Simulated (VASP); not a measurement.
# MgZn3O4 (P-1) in VASP: single point with LDA

Aim: the single point of MgZn3O4 with LDA.

Program: VASP 6.6.1. These are calculated values, not measurements. Logs are shortened: lines on timing, memory, paths and dates and some standing lists are left out, and cuts for length are marked.

### Step 1. The cell of the first run

The typed cell holds 16 atoms: a = 5.642 Å, b = 6.118 Å, c = 6.515 Å, α = 105.44°, β = 90.00°, γ = 117.46°.

### Step 2. Single point, LDA

INCAR reads:

```
ALGO = Normal ; EDIFF = 1E-6
ENCUT = 600 ; GGA_COMPAT = False
ISIF = 2 ; ISMEAR = 0
LASPH = True ; LCHARG = False
LREAL = False ; LWAVE = False
NBANDS = 76 ; NELM = 120
PREC = Accurate ; SIGMA = 0.1
```

KPOINTS reads:

```
k-points
0
Gamma
  4 4 4
```

POSCAR reads:

```
MgZn3O4
1.0
    4.8862500000     -2.8210777528      0.0000000000
   -3.2575000000      0.0000000000     -5.1787500000
    3.2575000000      5.6421555057      0.0000000000
Mg Zn O
2 6 8
Direct
    0.3333333300      0.0000000000      0.0000000000
    0.9166666700      0.5000000000      0.1250000000
    0.8333333300      0.0000000000      0.2500000000
    0.3333333300      0.0000000000      0.5000000000
    0.8333333300      0.0000000000      0.7500000000
    0.4166666700      0.5000000000      0.3750000000
    0.9166666700      0.5000000000      0.6250000000
    0.4166666700      0.5000000000      0.8750000000
    0.5833333300      0.5000000000      0.1250000000
    0.0833333300      0.5000000000      0.3750000000
    0.5833333300      0.5000000000      0.6250000000
    0.0833333300      0.5000000000      0.8750000000
    0.6666666700      0.0000000000      0.0000000000
    0.1666666700      0.0000000000      0.2500000000
    0.6666666700      0.0000000000      0.5000000000
    0.1666666700      0.0000000000      0.7500000000
```

Potentials or basis: VASP PAW LDA potentials, release 64 (Mg, Zn, O).

Command:

```sh
> cat potpaw_LDA.64/Mg/POTCAR potpaw_LDA.64/Zn/POTCAR potpaw_LDA.64/O/POTCAR > POTCAR
> mpirun -np 1 vasp_std > vasp.out
```

OUTCAR:

```text
EDIFF = 1E-6
   ENCUT = 600
   ISIF = 2
   ISMEAR = 0
   LASPH = True
   LREAL = False
   NELM = 120
   PREC = Accurate

 ion  position               nearest neighbor table
   1  0.333  0.000  0.000-  14 1.88  16 1.88  13 1.88   9 2.59  12 2.59   2 3.20   8 3.20   7 3.20
                             6 3.20   2 3.20   8 3.20   5 3.26   3 3.26   3 3.26   5 3.26   4 3.26
   2  0.917  0.500  0.125-  12 1.88  10 1.88   9 1.88  14 2.59  13 2.59   1 3.20   3 3.20   4 3.20
                             5 3.20   1 3.20   3 3.20   6 3.26   8 3.26   8 3.26   6 3.26   7 3.26
   3  0.833  0.000  0.250-  15 1.88  13 1.88  14 1.88   2 3.20   2 3.20   1 3.26   1 3.26
   4  0.333  0.000  0.500-  16 1.88  14 1.88  15 1.88   2 3.20   1 3.26   1 3.26
   5  0.833  0.000  0.750-  13 1.88  15 1.88  16 1.88   2 3.20   1 3.26   1 3.26
   6  0.417  0.500  0.375-   9 1.88  11 1.88  10 1.88   1 3.20   2 3.26   2 3.26
   7  0.917  0.500  0.625-  10 1.88  12 1.88  11 1.88   1 3.20   2 3.26   2 3.26
   8  0.417  0.500  0.875-  11 1.88   9 1.88  12 1.88   1 3.20   1 3.20   2 3.26   2 3.26
   9  0.583  0.500  0.125-   6 1.88   8 1.88   2 1.88   1 2.59
  10  0.083  0.500  0.375-   7 1.88   2 1.88   6 1.88
  11  0.583  0.500  0.625-   8 1.88   6 1.88   7 1.88
  12  0.083  0.500  0.875-   2 1.88   7 1.88   8 1.88   1 2.59
  13  0.667  0.000  0.000-   5 1.88   3 1.88   1 1.88   2 2.59
  14  0.167  0.000  0.250-   1 1.88   4 1.88   3 1.88   2 2.59
  15  0.667  0.000  0.500-   3 1.88   5 1.88   4 1.88
  16  0.167  0.000  0.750-   4 1.88   1 1.88   5 1.88

  LATTYP: Found a base centered monoclinic cell.
 ALAT       =    10.8576752806
 B/A-ratio  =     0.5196467347
 C/A-ratio  =     0.6000363643
 COS(beta)  =    -0.3000181821

  Lattice vectors:

 A1 = (   1.6287500000,  -2.8210777528,  -5.1787500000)
 A2 = (  -3.2575000000,   0.0000000000,  -5.1787500000)
 A3 = (   3.2575000000,   5.6421555057,   0.0000000000)

Analysis of symmetry for initial positions (statically):
=====================================================================
 Subroutine PRICEL returns:
 Original cell was already a primitive cell.

 Routine SETGRP: Setting up the symmetry group for a
 base centered monoclinic supercell.

 Subroutine GETGRP returns: Found  2 space group operations
 (whereof  1 operations were pure point group operations)
 out of a pool of  4 trial point group operations.

The static configuration has the point symmetry C_1 .
 The point group associated with its full space group is S_2 .

Analysis of symmetry for dynamics (positions and initial velocities):
=====================================================================
 Subroutine PRICEL returns:
 Original cell was already a primitive cell.

 Routine SETGRP: Setting up the symmetry group for a
 base centered monoclinic supercell.

 Subroutine GETGRP returns: Found  2 space group operations
 (whereof  1 operations were pure point group operations)
 out of a pool of  4 trial point group operations.

The dynamic configuration has the point symmetry C_1 .
 The point group associated with its full space group is S_2 .

 Subroutine INISYM returns: Found  2 space group operations
 (whereof  1 operations are pure point group operations),
 and found     1 'primitive' translations

----------------------------------------------------------------------------------------

                                     Primitive cell

  volume of cell :     190.3638

  direct lattice vectors                    reciprocal lattice vectors
     4.886250000 -2.821077753  0.000000000     0.153491942 -0.088618614 -0.096548395
    -3.257500000  0.000000000 -5.178750000     0.000000000  0.000000000 -0.193096790
     3.257500000  5.642155506  0.000000000     0.076745971  0.132927921 -0.048274197

  length of vectors
     5.642155506  6.118068144  6.515000000     0.201828213  0.193096790  0.160904240

  position of ions in fractional coordinates (direct lattice)
     0.333333330  0.000000000  1.000000000
     0.916666670  0.500000000  0.125000000
     0.833333330  0.000000000  0.250000000
     0.333333330  0.000000000  0.500000000
     0.833333330  0.000000000  0.750000000
     0.416666670  0.500000000  0.375000000
[... 8 lines left out ...]
     0.666666670  0.000000000  0.500000000
     0.166666670  0.000000000  0.750000000

  ion indices of the primitive-cell ions
   primitive index   ion index
                 1           1
                 2           2
                 3           3
                 4           4
                 5           5
                 6           6
[... 8 lines left out ...]
                15          15
                16          16

----------------------------------------------------------------------------------------

 KPOINTS: k-points

Automatic generation of k-mesh.
 Grid dimensions read from file:
 generate k-points for:    4    4    4

 Generating k-lattice:

  Cartesian coordinates                     Fractional coordinates (reciprocal lattice)
     0.038372985 -0.022154653 -0.024137099     0.250000000  0.000000000  0.000000000
     0.000000000  0.000000000 -0.048274197     0.000000000  0.250000000  0.000000000
     0.019186493  0.033231980 -0.012068549    -0.000000000  0.000000000  0.250000000

  Length of vectors
     0.050457053  0.048274197  0.040226060

  Shift w.r.t. Gamma in fractional coordinates (k-lattice)
     0.000000000  0.000000000  0.000000000

 Subroutine IBZKPT returns following result:
 ===========================================

 Found     36 irreducible k-points:

 Following reciprocal coordinates:
            Coordinates               Weight
  0.000000  0.000000  0.000000      1.000000
  0.250000 -0.000000  0.000000      2.000000
  0.250000 -0.250000  0.000000      2.000000
  0.500000 -0.000000  0.000000      1.000000
  0.500000  0.500000  0.000000      1.000000
  0.000000  0.250000  0.000000      2.000000
[... 16 lines left out ...]
  0.000000  0.500000  0.250000      2.000000
  0.250000  0.500000  0.250000      2.000000
 [... further k-points ...]
   k-points           NKPTS =     36   k-points in BZ     NKDIM =     36   number of bands    NBANDS=     76
   number of dos      NEDOS =    301   number of ions     NIONS =     16
   total plane-waves  NPLWV = 129600
   dimension x,y,z NGX =    48 NGY =   50 NGZ =   54
   dimension x,y,z NGXF=    96 NGYF=  100 NGZF=  108
   ions per type =               2   6   8
   NGX,Y,Z   is equivalent  to a cutoff of  14.14, 13.59, 13.78 a.u.
   NGXF,Y,Z  is equivalent  to a cutoff of  28.29, 27.17, 27.56 a.u.
 SYSTEM =  unknown system
   PREC   = accura    normal or accurate (medium, high low for compatibility)
   ISTART =      0    job   : 0-new  1-cont  2-samecut
   ICHARG =      2    charge: 1-file 2-atom 10-const
   ISPIN  =      1    spin polarized calculation?
   LNONCOLLINEAR =      F non collinear calculations
   LSORBIT =      F    spin-orbit coupling
   LASPH  =      T    aspherical Exc in radial PAW
   ENCUT  =  600.0 eV  44.10 Ry    6.64 a.u.  11.27 12.22 13.01*2*pi/ulx,y,z
   NELM   =    120;   NELMIN=  2; NELMDL= -5     # of ELM steps
   EDIFF  = 0.1E-05   stopping-criterion for ELM
   LREAL  =      F    real-space projection
   EDIFFG = 0.1E-04   stopping-criterion for IOM
   NSW    =      0    number of steps for IOM
   IBRION =     -1    ionic relax: 0-MD 1-quasi-New 2-CG
   NFREE  =      0    steps in history (QN), initial steepest desc. (CG)
   ISIF   =      2    stress and relaxation
   ISYM   =      2    0-nonsym 1-usesym 2-fastsym
   POTIM  = 0.5000    time-step for ionic-motion
   TEBEG  =    0.0;   TEEND  =   0.0 temperature during run
   PSTRESS=    0.0 pullay stress
   NELECT =     124.0000    total number of electrons
   NUPDOWN=      -1.0000    fix difference up-down
   EMIN   =  10.00;   EMAX   =-10.00  energy-range for DOS
   EFERMI =   0.00;   METHOD = LEGACY
   ISMEAR =     0;   SIGMA  =   0.10  broadening in eV -4-tet -1-fermi 0-gaus
   EFERMI_NEDOS =   21; number of points for ismear=-14 and -15
   IALGO  =     38    algorithm
   IMIX   =      4    mixing-type and parameters
     AMIX     =   0.40;   BMIX     =  1.00
     AMIX_MAG =   1.60;   BMIX_MAG =  1.00
  volume/ion in A,a.u.               =      11.90        80.29
  Fermi-wavevector in a.u.,A,eV,Ry     =   1.419125  2.681757 27.400979  2.013915
  Thomas-Fermi vector in A             =   2.540178
   LORBIT       =      0    0 simple, 1 ext, 2 COOP (PROOUT), +10 PAW based schemes
   GGA     = CA    functional components
   LHFCALC =     F    Hartree Fock is set to
   AEXX    =    0.0000 exact exchange contribution
   IVDW    =     0    specifies the selected vdW correction
   LEPSILON=     F    determine dielectric tensor
   LRPA    =     F    only Hartree local field effects (RPA)
 non-spin polarized calculation
 Gauss-broadening in eV      SIGMA  =   0.10
  energy-cutoff  :      600.00
  volume of cell :      190.36
 maximum number of plane-waves:      6374
 NGX is ok and might be reduce to    48

 number of electron     124.0000007 magnetization

 Free energy of the ion-electron system (eV)
  ---------------------------------------------------
  ext. energy  EPLUGINS =         0.00000000
  ---------------------------------------------------
  free energy    TOTEN  =       -87.88523814 eV

  energy without entropy =      -87.88523814  energy(sigma->0) =      -87.88523814

 E-fermi :   1.3708     XC(G=0): -11.1402

 val. band max:        0.9439685683   @ k =   0.0000   0.0000   0.0000
 cond. band min:       2.4469634014   @ k =   0.0000   0.0000   0.0000
 fundamental gap:      1.5029948331
 Fermi energy:         1.3707851813

 k-point     1 :       0.0000    0.0000    0.0000
  band No.  band energies     occupation
      1     -16.5975      2.00000
      2     -15.9424      2.00000
      3     -15.8634      2.00000
      4     -15.7434      2.00000
      5     -15.6880      2.00000
      6     -15.6790      2.00000
[... 66 lines left out ...]
     73       9.5369      0.00000
     74       9.5793      0.00000

 k-point     2 :       0.2500   -0.0000    0.0000
  band No.  band energies     occupation
      1     -16.4844      2.00000
      2     -15.9405      2.00000
      3     -15.8857      2.00000
      4     -15.7854      2.00000
      5     -15.7256      2.00000
      6     -15.6980      2.00000
[... 66 lines left out ...]
     73       9.4453      0.00000
     74       9.5366      0.00000

 k-point     3 :       0.2500   -0.2500    0.0000
  band No.  band energies     occupation
      1     -16.4830      2.00000
      2     -15.9684      2.00000
      3     -15.8575      2.00000
      4     -15.7859      2.00000
      5     -15.7342      2.00000
      6     -15.6660      2.00000
[... 1606 lines left out ...]
     73       9.4645      0.00000
     74       9.6487      0.00000

 k-point    24 :       0.2500    0.5000    0.2500
  band No.  band energies     occupation
      1     -16.3087      2.00000
      2     -16.0446      2.00000
      3     -15.8550      2.00000
      4     -15.8360      2.00000
      5     -15.8016      2.00000
      6     -15.7115      2.00000
[... 66 lines left out ...]
     73       9.5349      0.00000
     74       9.5779      0.00000

 [... further k-points ...]

 [bands above 74 left out]

------------------------ aborting loop because EDIFF is reached ----------------------------------------

  FORCE on cell =-STRESS in cart. coord.  units (eV):
  Direction    XX          YY          ZZ          XY          YZ          ZX
  --------------------------------------------------------------------------------------
  -------------------------------------------------------------------------------------
  Total        5.1533975      5.1088022    -11.7181672      0.0235595      0.1910269     -0.0988624
  in kB       43.3730345     42.9977026    -98.6247359      0.1982858      1.6077584     -0.8320648
  external PRESSURE =      -4.0846663 kB  Pullay stress =       0.0000000 kB

 VOLUME and BASIS-vectors are now :
 -----------------------------------------------------------------------------
  energy-cutoff  :      600.00
  volume of cell :      190.36
      direct lattice vectors                 reciprocal lattice vectors
     4.886250000 -2.821077753  0.000000000     0.153491942 -0.088618614 -0.096548395
    -3.257500000  0.000000000 -5.178750000     0.000000000  0.000000000 -0.193096790
     3.257500000  5.642155506  0.000000000     0.076745971  0.132927921 -0.048274197

 POSITION                                       TOTAL-FORCE (eV/Angst)
 -----------------------------------------------------------------------------------
      1.62875     -0.94036      0.00000        -0.112894     -0.048610      0.019267
      3.25750     -1.88072     -2.58937         0.112894      0.048610     -0.019267
      4.88625     -0.94036      0.00000         0.076712      0.019003     -0.057057
      3.25750      1.88072      0.00000        -0.064708      0.135988     -0.005736
      6.51500      1.88072      0.00000         0.100856     -0.122450      0.047229
      1.62875      0.94036     -2.58937        -0.100856      0.122450     -0.047229
[... 8 lines left out ...]
      4.88625      0.94036      0.00000        -0.035372      0.001203      0.005608
      3.25750      3.76144      0.00000        -0.127975     -0.061790     -0.021611
 -----------------------------------------------------------------------------------
    total drift:                               -0.000012      0.000042     -0.000001

  FREE ENERGIE OF THE ION-ELECTRON SYSTEM (eV)
  ---------------------------------------------------
  free  energy   TOTEN  =       -87.8852381438 eV

  energy  without entropy=      -87.8852381437  energy(sigma->0) =      -87.88523814
```

Wall time 30 min (1 thread of Intel Xeon 8259CL, shared host); peak memory 0.6 GiB.

Results:

```yaml
Free_energy: -87.8852 eV
Pressure: -0.4 GPa
Largest_force: 0.365 eV/Å
Band_gap_on_the_k_mesh: 1.50 eV
```

Forces on the atoms (eV/Å):
```
Mg  -0.113 -0.049  0.019
Mg   0.113  0.049 -0.019
Zn   0.077  0.019 -0.057
Zn  -0.065  0.136 -0.006
Zn   0.101 -0.122  0.047
Zn  -0.101  0.122 -0.047
Zn   0.065 -0.136  0.006
Zn  -0.077 -0.019  0.057
O   -0.126  0.053  0.337
O    0.128  0.062  0.022
O    0.035 -0.001 -0.006
O    0.007 -0.100 -0.351
O    0.126 -0.053 -0.337
O   -0.007  0.100  0.351
O   -0.035  0.001  0.006
O   -0.128 -0.062 -0.022
```

Stress tensor (GPa, compression positive):
```
 4.34  0.02 -0.08
 0.02  4.30  0.16
-0.08  0.16 -9.86
```

Caveat: the stress differs along the axes, from -10 to 4 GPa.
